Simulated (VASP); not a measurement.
Input of a VASP 6.6.1 run:

INCAR

```
SYSTEM = Si2Mo
PREC     = Accurate       ! precision mode
ENCUT    = 500            ! plane-wave cutoff, eV
EDIFF    = 1E-6           ! SCF threshold, eV
ISMEAR   = 0              ! smearing method
SIGMA    = 0.1            ! smearing width, eV
LREAL    = .FALSE.        ! projectors in reciprocal space
LASPH    = .TRUE.         ! aspherical terms in the spheres
NELM     = 120            ! most SCF steps
ALGO     = Normal         ! electronic algorithm
ISIF     = 2              ! what is computed and relaxed
LWAVE    = .FALSE.        ! write WAVECAR
LCHARG   = .FALSE.        ! write CHGCAR
NBANDS   = 18             ! bands
GGA_COMPAT= .FALSE.
```

The input KPOINTS:

```
regular mesh
0
G
  18 18 18
  0 0 0
```

The input POSCAR:

```
Si2Mo
1.0
   -1.5871688265      1.5871688265      3.8890365511
    1.5871688265     -1.5871688265      3.8890365511
    1.5871688265      1.5871688265     -3.8890365511
Mo Si
1 2
Direct
    0.0000000000      0.0000000000      0.0000000000
    0.3352218159      0.3352218159      0.0000000000
    0.6647781841      0.6647781841      0.0000000000
```

Potentials or basis: VASP PAW LDA potentials, release 64 (Mo_sv, Si).

The run is started by

```console
$ cat potpaw_LDA.64/Mo_sv/POTCAR potpaw_LDA.64/Si/POTCAR > POTCAR
$ mpirun -np 1 vasp_std > vasp.out
```

(1) Predict the band gap on the k mesh.

(2) What does it give for the pressure?

(3) Predict the largest force.

## Answers

(1) zero (bands 11 and 12 overlap by 0.94 eV).

(2) 0.6 GPa.

(3) 0.011 eV/Å.

Run time: the LDA single point behind this (3 atoms in its input) took 8.3 min (wall time) on one MPI rank of Intel Xeon 8481C. The host was shared with other jobs, which can slow a run.
